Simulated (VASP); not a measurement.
# Pb (Fm-3m) in VASP: notebook

Pb is run at these levels: LDA; tasks: single point, relaxation of cell and atoms.

Everything below comes from runs of VASP 6.6.1. Logs are shortened: lines on timing, memory, paths and dates and some standing lists are left out, and cuts for length are marked.

## Step 1: The cell of the first run

The structure is cubic, space group Fm-3m (No. 225). Conventional cell: a = 3.909 Å, b = 3.909 Å, c = 3.909 Å, α = 90.00°, β = 90.00°, γ = 90.00°. Within 3.6 Å of Pb (site symmetry m-3m) lie 12 Pb at 2.76 Å.

## Step 2: Single point, LDA

Contents of INCAR:

```
PREC = Accurate
ENCUT = 500
EDIFF = 1E-6
ISMEAR = -1
SIGMA = 0.08
LREAL = F
LASPH = T
NELM = 120
ALGO = Normal
ISIF = 2
LWAVE = F
LCHARG = T
LELF = T
LVHAR = T
NBANDS = 13
GGA_COMPAT = F
```

Contents of KPOINTS:

```
regular mesh
0
Gamma
  17 17 17
```

Contents of POSCAR:

```
Pb
1.0
    0.0000000000      1.9545796460      1.9545796460
    1.9545796460      0.0000000000      1.9545796460
    1.9545796460      1.9545796460      0.0000000000
Pb
1
Direct
    0.0000000000      0.0000000000      0.0000000000
```

Potentials or basis: VASP PAW LDA potentials, release 64 (Pb_d).

On the command line:

```
$ cat potpaw_LDA.64/Pb_d/POTCAR > POTCAR
$ mpirun -np 1 vasp_std > vasp.out
```

OUTCAR:

```text
PREC = Accurate
   ENCUT = 500
   EDIFF = 1E-6
   ISMEAR = -1
   LREAL = F
   LASPH = T
   NELM = 120
   ISIF = 2

 ion  position               nearest neighbor table
   1  0.000  0.000  0.000-

  LATTYP: Found a face centered cubic cell.
 ALAT       =     3.9091592920

  Lattice vectors:

 A1 = (   0.0000000000,   1.9545796460,   1.9545796460)
 A2 = (   1.9545796460,   0.0000000000,   1.9545796460)
 A3 = (   1.9545796460,   1.9545796460,   0.0000000000)

Analysis of symmetry for initial positions (statically):
=====================================================================
 Subroutine PRICEL returns:
 Original cell was already a primitive cell.

 Routine SETGRP: Setting up the symmetry group for a
 face centered cubic supercell.

 Subroutine GETGRP returns: Found 48 space group operations
 (whereof 48 operations were pure point group operations)
 out of a pool of 48 trial point group operations.

The static configuration has the point symmetry O_h .

Analysis of symmetry for dynamics (positions and initial velocities):
=====================================================================
 Subroutine PRICEL returns:
 Original cell was already a primitive cell.

 Routine SETGRP: Setting up the symmetry group for a
 face centered cubic supercell.

 Subroutine GETGRP returns: Found 48 space group operations
 (whereof 48 operations were pure point group operations)
 out of a pool of 48 trial point group operations.

The dynamic configuration has the point symmetry O_h .

 Subroutine INISYM returns: Found 48 space group operations
 (whereof 48 operations are pure point group operations),
 and found     1 'primitive' translations

----------------------------------------------------------------------------------------

                                     Primitive cell

  volume of cell :      14.9345

  direct lattice vectors                    reciprocal lattice vectors
     0.000000000  1.954579646  1.954579646    -0.255809479  0.255809479  0.255809479
     1.954579646  0.000000000  1.954579646     0.255809479 -0.255809479  0.255809479
     1.954579646  1.954579646  0.000000000     0.255809479  0.255809479 -0.255809479

  length of vectors
     2.764193044  2.764193044  2.764193044     0.443075014  0.443075014  0.443075014

  position of ions in fractional coordinates (direct lattice)
     0.000000000  0.000000000  0.000000000

  ion indices of the primitive-cell ions
   primitive index   ion index
                 1           1

----------------------------------------------------------------------------------------

 KPOINTS: regular mesh

Automatic generation of k-mesh.
 Grid dimensions read from file:
 generate k-points for:   17   17   17

 Generating k-lattice:

  Cartesian coordinates                     Fractional coordinates (reciprocal lattice)
    -0.015047616  0.015047616  0.015047616     0.058823529  0.000000000  0.000000000
     0.015047616 -0.015047616  0.015047616     0.000000000  0.058823529  0.000000000
     0.015047616  0.015047616 -0.015047616     0.000000000  0.000000000  0.058823529

  Length of vectors
     0.026063236  0.026063236  0.026063236

  Shift w.r.t. Gamma in fractional coordinates (k-lattice)
     0.000000000  0.000000000  0.000000000

 Subroutine IBZKPT returns following result:
 ===========================================

 Found    165 irreducible k-points:

 Following reciprocal coordinates:
            Coordinates               Weight
  0.000000  0.000000  0.000000      1.000000
  0.058824  0.000000  0.000000      8.000000
  0.117647  0.000000  0.000000      8.000000
  0.176471  0.000000  0.000000      8.000000
  0.235294  0.000000  0.000000      8.000000
  0.294118  0.000000  0.000000      8.000000
[... 16 lines left out ...]
 -0.176471  0.058824  0.000000     24.000000
 -0.117647  0.058824  0.000000     24.000000
 [... further k-points ...]
   k-points           NKPTS =    165   k-points in BZ     NKDIM =    165   number of bands    NBANDS=     13
   number of dos      NEDOS =    301   number of ions     NIONS =      1
   total plane-waves  NPLWV =   8000
   dimension x,y,z NGX =    20 NGY =   20 NGZ =   20
   dimension x,y,z NGXF=    40 NGYF=   40 NGZF=   40
   ions per type =               1
   NGX,Y,Z   is equivalent  to a cutoff of  12.03, 12.03, 12.03 a.u.
   NGXF,Y,Z  is equivalent  to a cutoff of  24.06, 24.06, 24.06 a.u.
 SYSTEM =  unknown system
   PREC   = accura    normal or accurate (medium, high low for compatibility)
   ISTART =      0    job   : 0-new  1-cont  2-samecut
   ICHARG =      2    charge: 1-file 2-atom 10-const
   ISPIN  =      1    spin polarized calculation?
   LNONCOLLINEAR =      F non collinear calculations
   LSORBIT =      F    spin-orbit coupling
   LASPH  =      T    aspherical Exc in radial PAW
   ENCUT  =  500.0 eV  36.75 Ry    6.06 a.u.   5.04  5.04  5.04*2*pi/ulx,y,z
   NELM   =    120;   NELMIN=  2; NELMDL= -5     # of ELM steps
   EDIFF  = 0.1E-05   stopping-criterion for ELM
   LREAL  =      F    real-space projection
   EDIFFG = 0.1E-04   stopping-criterion for IOM
   NSW    =      0    number of steps for IOM
   IBRION =     -1    ionic relax: 0-MD 1-quasi-New 2-CG
   NFREE  =      0    steps in history (QN), initial steepest desc. (CG)
   ISIF   =      2    stress and relaxation
   ISYM   =      2    0-nonsym 1-usesym 2-fastsym
   POTIM  = 0.5000    time-step for ionic-motion
   TEBEG  =    0.0;   TEEND  =   0.0 temperature during run
   PSTRESS=    0.0 pullay stress
   NELECT =      14.0000    total number of electrons
   NUPDOWN=      -1.0000    fix difference up-down
   EMIN   =  10.00;   EMAX   =-10.00  energy-range for DOS
   EFERMI =   0.00;   METHOD = LEGACY
   ISMEAR =    -1;   SIGMA  =   0.08  broadening in eV -4-tet -1-fermi 0-gaus
   EFERMI_NEDOS =   21; number of points for ismear=-14 and -15
   IALGO  =     38    algorithm
   IMIX   =      4    mixing-type and parameters
     AMIX     =   0.40;   BMIX     =  1.00
     AMIX_MAG =   1.60;   BMIX_MAG =  1.00
  volume/ion in A,a.u.               =      14.93       100.78
  Fermi-wavevector in a.u.,A,eV,Ry     =   1.602215  3.027747 34.927421  2.567093
  Thomas-Fermi vector in A             =   2.699071
   LORBIT       =      0    0 simple, 1 ext, 2 COOP (PROOUT), +10 PAW based schemes
   GGA     = CA    functional components
   LHFCALC =     F    Hartree Fock is set to
   AEXX    =    0.0000 exact exchange contribution
   IVDW    =     0    specifies the selected vdW correction
   LEPSILON=     F    determine dielectric tensor
   LRPA    =     F    only Hartree local field effects (RPA)
 non-spin polarized calculation
  energy-cutoff  :      500.00
  volume of cell :       14.93
 maximum number of plane-waves:       388
   NGX =  9   NGY =  9   NGZ =  9

 number of electron      14.0000001 magnetization

 Free energy of the ion-electron system (eV)
  ---------------------------------------------------
  ext. energy  EPLUGINS =         0.00000000
  ---------------------------------------------------
  free energy    TOTEN  =        -0.09125514 eV

  energy without entropy =       -0.08355860  energy(sigma->0) =       -0.08740687

 E-fermi :  19.2857     XC(G=0): -14.3185

 val. band max:       19.2735237496   @ k =  -0.4706   0.3529   0.1765
 cond. band min:      19.3007283471   @ k =  -0.4706   0.3529   0.0588
 fundamental gap:      0.0272045975
 Fermi energy:        19.2856878464

 k-point     1 :       0.0000    0.0000    0.0000
  band No.  band energies     occupation
      1      -0.5425      2.00000
      2      -0.4190      2.00000
      3      -0.4190      2.00000
      4      -0.4190      2.00000
      5       0.5555      2.00000
      6       0.5555      2.00000
      7      27.1575      0.00000
      8      30.8507      0.00000
      9      30.8507      0.00000
     10      30.8507      0.00000
     11      37.4078      0.00000
     12      38.5842      0.00000
     13      38.5842      0.00000

 k-point     2 :       0.0588    0.0000    0.0000
  band No.  band energies     occupation
      1      -0.4852      2.00000
      2      -0.3888      2.00000
      3      -0.3888      2.00000
      4      -0.3626      2.00000
      5       0.5474      2.00000
      6       0.5474      2.00000
      7      27.2066      0.00000
      8      29.9142      0.00000
      9      30.9216      0.00000
     10      30.9216      0.00000
     11      37.1760      0.00000
     12      38.1241      0.00000
     13      38.1242      0.00000

 k-point     3 :       0.1176    0.0000    0.0000
  band No.  band energies     occupation
      1      -0.5760      2.00000
      2      -0.3114      2.00000
      3      -0.3114      2.00000
      4       0.0744      2.00000
      5       0.5362      2.00000
      6       0.5362      2.00000
      7      26.8268      0.00000
      8      28.3668      0.00000
      9      31.0922      0.00000
     10      31.0922      0.00000
     11      35.5937      0.00000
     12      37.0676      0.00000
     13      37.0676      0.00000
[... 305 lines left out ...]
 k-point    23 :      -0.1765    0.0588    0.0000
  band No.  band energies     occupation
      1      -0.7381      2.00000
      2      -0.2326      2.00000
      3      -0.1796      2.00000
      4       0.4608      2.00000
      5       0.5572      2.00000
      6       1.3682      2.00000
      7      23.7848      0.00000
      8      27.6283      0.00000
      9      30.1074      0.00000
     10      32.6827      0.00000
     11      33.1901      0.00000
     12      35.3209      0.00000
     13      37.0332      0.00000

 k-point    24 :      -0.1176    0.0588    0.0000
  band No.  band energies     occupation
      1      -0.5767      2.00000
      2      -0.3137      2.00000
      3      -0.2625      2.00000
      4       0.3036      2.00000
      5       0.4518      2.00000
      6       0.7197      2.00000
      7      26.3444      0.00000
      8      27.7697      0.00000
      9      30.1377      0.00000
     10      32.1050      0.00000
     11      34.2784      0.00000
     12      37.0333      0.00000
     13      37.3056      0.00000

 [... further k-points ...]

------------------------ aborting loop because EDIFF is reached ----------------------------------------

  FORCE on cell =-STRESS in cart. coord.  units (eV):
  Direction    XX          YY          ZZ          XY          YZ          ZX
  --------------------------------------------------------------------------------------
  -------------------------------------------------------------------------------------
  Total       16.9122765     16.9122765     16.9122765     -0.0000000      0.0000000     -0.0000000
  in kB     1814.3561528   1814.3561528   1814.3561528     -0.0000000      0.0000000     -0.0000000
  external PRESSURE =    1814.3561528 kB  Pullay stress =       0.0000000 kB

 VOLUME and BASIS-vectors are now :
 -----------------------------------------------------------------------------
  energy-cutoff  :      500.00
  volume of cell :       14.93
      direct lattice vectors                 reciprocal lattice vectors
     0.000000000  1.954579646  1.954579646    -0.255809479  0.255809479  0.255809479
     1.954579646  0.000000000  1.954579646     0.255809479 -0.255809479  0.255809479
     1.954579646  1.954579646  0.000000000     0.255809479  0.255809479 -0.255809479

 POSITION                                       TOTAL-FORCE (eV/Angst)
 -----------------------------------------------------------------------------------
      0.00000      0.00000      0.00000         0.000000      0.000000      0.000000
 -----------------------------------------------------------------------------------
    total drift:                                0.000000     -0.000000      0.000000

  FREE ENERGIE OF THE ION-ELECTRON SYSTEM (eV)
  ---------------------------------------------------
  free  energy   TOTEN  =        -0.0912551419 eV

  energy  without entropy=       -0.0835585987  energy(sigma->0) =       -0.08740687
```

Wall time 22 s (1 thread of Intel Xeon (Emerald Rapids), shared host); peak memory 0.14 GiB.

Results:

```
Free energy            : -0.0913 eV
Pressure               : 181.4 GPa
Band gap on the k mesh : zero (bands 7 and 8 overlap by 11.65 eV)
```

Caveat: the cell stands under pressure; spin-orbit coupling is left out, which moves the levels of the heavy elements.

## Step 3: Single point, LDA

This run uses another cell than the first one, of 29.11 Å³/atom.

INCAR is that of step 2.

Contents of KPOINTS:

```
Automatic mesh
0
Gamma
  14 14 14
```

Contents of POSCAR:

```
Pb
1.0
    0.0000000000      2.4415691049      2.4415691049
    2.4415691049      0.0000000000      2.4415691049
    2.4415691049      2.4415691049      0.0000000000
Pb
1
Direct
    0.0000000000      0.0000000000      0.0000000000
```

Potentials or basis: VASP PAW LDA potentials, release 64 (Pb_d).

On the command line:

```
$ cat potpaw_LDA.64/Pb_d/POTCAR > POTCAR
$ mpirun -np 1 vasp_std > vasp.out
```

It took 30 s on 1 thread of Intel Xeon 8481C, shared host; peak memory 0.16 GiB.

The run converged. Its results:

| Item | Value |
| --- | --- |
| Free energy | -4.2614 eV |
| Pressure | 0.0 GPa |
| Band gap on the k mesh | zero (bands 7 and 8 overlap by 9.31 eV) |

Levels at points of the mesh, in eV from the Fermi level:
```tsv
k point	band 3	band 4	band 5	band 6	band 7	band 8	band 9	band 10	band 11	band 12
(0.00, 0.00, 0.00)	-17.09	-16.92	-16.92	-12.09	7.63	7.63	7.63	9.80	11.95	12.78
(0.50, 0.00, 0.00)	-17.07	-16.77	-16.77	-8.23	-4.45	5.70	5.70	9.28	9.88	11.45
(0.50, 0.50, 0.00)	-16.78	-16.73	-16.73	-6.73	-3.48	2.01	2.01	5.55	6.81	18.38
```

Caveat: spin-orbit coupling is left out, which moves the levels of the heavy elements.

## Step 4: Relaxation of cell and atoms, LDA, target pressure 180 GPa, at which the enthalpy is minimised

Contents of INCAR:

```
  PREC = Accurate
  ENCUT = 500
  EDIFF = 1E-7
  ISMEAR = -1
  SIGMA = 0.08
  LREAL = F
  LASPH = T
  NELM = 120
  ALGO = Normal
  ISIF = 3
  LWAVE = F
  LCHARG = F
  GGA = CA
  IBRION = 2
  NSW = 32
  EDIFFG = -0.005
  PSTRESS = 1800.0
  GGA_COMPAT = F
  NELMIN = 4
```

Contents of KPOINTS:

```
regular mesh
0
Gamma
  17 17 17
```

Contents of POSCAR:

```
Pb
1.0
    0.0000000000      1.9545796460      1.9545796460
    1.9545796460      0.0000000000      1.9545796460
    1.9545796460      1.9545796460      0.0000000000
Pb
1
Direct
    0.0000000000      0.0000000000      0.0000000000
```

On the command line:

```
$ cat potpaw_LDA.64/Pb_d/POTCAR > POTCAR
$ mpirun -np 1 vasp_std > vasp.out
```

Wall time 38 s (1 thread of Intel Xeon 8481C, shared host); peak memory 0.14 GiB.

Results (log left out):

```
Free energy                                                : -0.1265 eV
Relaxed volume                                             : 14.97 Å³/atom
Relaxed cell                                               : a = 2.766 Å, b = 2.766 Å, c = 2.766 Å, α = 60.00°, β = 60.00°, γ = 60.00°
Space group after relaxing (to 0.1 Å)                      : Fm-3m (No. 225)
Energy change on relaxing (the run minimises the enthalpy) : -35.3 meV/atom
Ionic steps                                                : 3
Pressure after relaxing                                    : 180.0 GPa
Band gap on the k mesh                                     : zero (bands 7 and 8 overlap by 11.64 eV)
```

The path:
| step | energy change (eV) | largest force (eV/Å) | pressure (GPa) | volume (Å³) |
| --- | --- | --- | --- | --- |
| 1 | 0.0000 | 0.0000 | 181.47 | 14.93 |
| 2 | -0.3253 | 0.0000 | 167.69 | 15.23 |
| 3 | -0.0353 | 0.0000 | 180.02 | 14.97 |

Final structure:
```
CELL_PARAMETERS angstrom
0.00000 1.95594 1.95594
1.95594 0.00000 1.95594
1.95594 1.95594 0.00000
ATOMIC_POSITIONS crystal
Pb 0.00000 0.00000 0.00000
```

Levels at points of the mesh, in eV from the Fermi level:
```csv
k point,band 5,band 6,band 7,band 8,band 9,band 10
"(0.00, 0.00, 0.00)",-18.72,-18.72,7.89,11.56,11.56,11.56
```

Caveat: the cell is relaxed towards a set pressure, so the run minimises the enthalpy, not the energy; spin-orbit coupling is left out, which moves the levels of the heavy elements.

## Step 5: Single point, LDA (14.96 Å³/atom)

Contents of INCAR:

```
SYSTEM = Pb
PREC     = Accurate       ! precision mode
ENCUT    = 500            ! plane-wave cutoff, eV
EDIFF    = 1E-6           ! SCF threshold, eV
ISMEAR   = -1             ! smearing method
SIGMA    = 0.08           ! smearing width, eV
LREAL    = .False.        ! projectors in reciprocal space
LASPH    = .True.         ! aspherical terms in the spheres
NELM     = 120            ! most SCF steps
ALGO     = Normal         ! electronic algorithm
ISIF     = 2              ! what is computed and relaxed
LWAVE    = .False.        ! write WAVECAR
LCHARG   = .False.        ! write CHGCAR
GGA      = CA             ! functional
NBANDS   = 13             ! bands
GGA_COMPAT= .False.
```

Contents of KPOINTS:

```
Automatic mesh
0
Gamma
  17 17 17
  0 0 0
```

Contents of POSCAR:

```
Pb
1.0
    0.0000000000      1.9557952807      1.9557952807
    1.9557952807      0.0000000000      1.9557952807
    1.9557952807      1.9557952807      0.0000000000
Pb
1
Direct
    0.0000000000      0.0000000000      0.0000000000
```

On the command line:

```
$ cat potpaw_LDA.64/Pb_d/POTCAR > POTCAR
$ mpirun -np 1 vasp_std > vasp.out
```

Run time: 19 s. Hardware: 1 thread of Intel Xeon 8481C, shared host; peak memory 0.14 GiB.

The run converged. Its results:

- Free energy: -0.1227 eV
- Pressure: 180.1 GPa
- Band gap on the k mesh: zero (bands 7 and 8 overlap by 11.64 eV)

Levels at points of the mesh, in eV from the Fermi level:
```
           k point  band 5  band 6  band 7  band 8  band 9  band 10
(0.00, 0.00, 0.00)  -18.72  -18.72    7.88   11.56   11.56    11.56
```

Caveat: the cell stands under pressure; spin-orbit coupling is left out, which moves the levels of the heavy elements.

## Step 6: The runs side by side

```tsv
task	cell	k mesh	gap on the mesh (eV)	pressure (GPa)
single point	a = 2.764 Å, angles 60.0°, 1 atom	17 × 17 × 17	none	181.4
single point	a = 3.453 Å, angles 60.0°, 1 atom	14 × 14 × 14	none	0.0
relaxation of cell and atoms	relaxed to 180 GPa from a = 2.764 Å, angles 60.0°, 1 atom	17 × 17 × 17	none	180.0
single point	a = 2.766 Å, angles 60.0°, 1 atom	17 × 17 × 17	none	180.1
```

Alike in all rows: level LDA; potentials or basis VASP PAW LDA potentials, release 64 (Pb_d); no spin polarisation; cutoff (eV) 500; smearing fermi-dirac 0.08 eV.

Caveats: spin-orbit coupling is left out, which moves the levels of the heavy elements; the cell stands under pressure (at least some runs); the cell is relaxed towards a set pressure, so the run minimises the enthalpy, not the energy (at least some runs).

Total energies depend on the potentials used, so only differences within one code and one set of settings carry meaning.

The gap in the log of VASP goes by the Fermi energy; the results here count the filled bands.